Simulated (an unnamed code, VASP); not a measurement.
**One calculation of Cu, two programs**

Contents of POSCAR:

```
Cu
1.0
    1.4427933200     -1.4427933200     -1.3760814500
    1.4427933200      1.4427933200     -1.3760814500
    2.8855866400      0.0000000000      2.7521629000
Cu
2
Direct
   -0.0752252587     -0.0752252587     -0.0001618289
    0.5752252587      0.5752252587      0.5001618289
```

The input INCAR.step1:

```
SYSTEM = Cu
PREC = Accurate
ENCUT = 520
ISMEAR = 0
SIGMA = 0.15
LREAL = .False.
LASPH = .True.
NELM = 100
NBANDS = 18
GGA = PE
ALGO = Normal
EDIFF = 1E-4
LWAVE = .True.
LCHARG = .False.
```

INCAR.step2

```
SYSTEM = Cu
PREC = Accurate
ENCUT = 520
EDIFF = 1E-7
ISMEAR = 0
SIGMA = 0.15
LREAL = .False.
LASPH = .True.
NELM = 100
ALGO = Normal
ISIF = 2
LWAVE = .False.
LCHARG = .True.
METAGGA = R2SCAN
LMIXTAU = .True.
LELF = .True.
LVHAR = .True.
NBANDS = 18
ISTART = 1
```

The input KPOINTS:

```
Automatic mesh
0
Gamma
  20 20 12
  0 0 0
```

Input for the unnamed code:

```yaml
crystal:
  lattice:
    - [1.44279332, -1.44279332, -1.37608145]
    - [1.44279332, 1.44279332, -1.37608145]
    - [2.88558664, 0.0, 2.7521629]
  atoms:
    - { symbol: Cu, position: [-0.0752252587, -0.0752252587, -0.0001618289] }
    - { symbol: Cu, position: [0.5752252587, 0.5752252587, 0.5001618289] }
basis:
  ecutwfc: 500
kpoints:
  mp_grid: { grid: [20, 20, 12] }
hamiltonian:
  xc: r2scan
scf:
  occupations: { method: gaussian, width: 0.15 }
output:
  forces: true
  stress: true
  eigenvalues: true
```

Change from the starting cell: mode 4 (44.7 1/cm) frozen in, largest displacement -0.300 Å.

Alike in both runs: task single point; functional r2SCAN; k mesh 20 × 20 × 12; occupations gaussian, width 0.15 eV; no spin polarisation.

```csv
,VASP,unnamed code
version,VASP 6.6.1,unnamed code
potentials or method,"VASP PAW PBE potentials, release 64 (Cu)","scalar-relativistic, plane waves, PAW"
plane-wave cutoff (eV),520,500
valence electrons in the cell,22,38
```

|  | VASP | unnamed code | unnamed code less VASP |
| --- | --- | --- | --- |
| gap on the k mesh at the Fermi level (eV) | none | none | - |
| pressure (GPa) | 3.6 | 2.9 | -0.67 |
| traceless stress, the component that is largest in VASP (GPa) | -7.24 | -7.17 | +0.071 |
| rms of the force components (eV/Å) | 0.281 | 0.279 | -0.0023 |

VASP's potentials were made for PBE, not for r2SCAN. Atom by atom the forces differ by 0.002 eV/Å (rms over components). A gap of «none» marks a metal or a gap that the smearing closes. VASP's potentials hold 22 valence electrons a cell and the unnamed code's 38, so a difference there can come from the potentials and not from the codes.

Run times:

- unnamed code: 85 s of wall time on 2 threads of an Intel Xeon at 2.5 GHz (Skylake/Cascade Lake), started by `dft run input.yaml --threads 2 --pin off --max-ram 5120MiB --backend cpu --events-out ev --progress --plain --runs-dir out`.

Each run was timed once on a shared host, so it is rough. A time includes anything else that the run computed. The unnamed code was a development build.
